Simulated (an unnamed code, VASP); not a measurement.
# GaP: VASP beside the unnamed code

```
Ga P
1.0
     0.00000    2.69570    2.69570
     2.69570    0.00000    2.69570
     2.69570    2.69570    0.00000
Ga P
1 1
Direct
  0.00000 0.00000 0.00000
  0.75000 0.75000 0.75000
```

Alike in both runs: functional LDA; k mesh 8 × 8 × 8; occupations gaussian, width 0.02 eV; no spin polarisation.

The unnamed code relaxed the structure, and its values are those at the end. VASP's run is a single point on that final structure, the one shown.

|  | VASP | unnamed code |
| --- | --- | --- |
| version | VASP 6.6.1 | unnamed code |
| potentials or method | VASP PAW LDA potentials, release 64 (Ga_d, P), cutoff 520 eV | scalar-relativistic, plane waves, PAW |
| valence electrons in the cell | 18 | 18 |

The unnamed code gave:

| Item | Value |
| --- | --- |
| gap on the k mesh at the Fermi level (eV) | 1.43 |
| least direct gap on the mesh (eV) | 1.88 |
| pressure (GPa) | 0.0 |

Question: Estimate VASP's values.

Answer: gap on the k mesh at the Fermi level (eV): 1.43; least direct gap on the mesh (eV): 1.91; pressure (GPa): 0.1.

LDA's correlation is that of Perdew and Zunger in VASP and of Perdew and Wang (1992) in the unnamed code.

Time and hardware:

|  | VASP | unnamed code |
| --- | --- | --- |
| wall time | not given | 9.2 s |
| run on | 1 core | 4 threads |
| processor | Intel Xeon 8259CL | Arm Neoverse N1 |
| launch command | `mpirun -np 1 vasp_std > vasp.out` | `dft run input.yaml --threads 4 --pin off --max-ram 10240MiB --backend cpu --events-out ev --progress --plain --runs-dir out` |

Each time is that of a single run on a shared host, so it is rough. The unnamed code's time covers its whole relaxation, of 5 steps. The unnamed code was a development build.
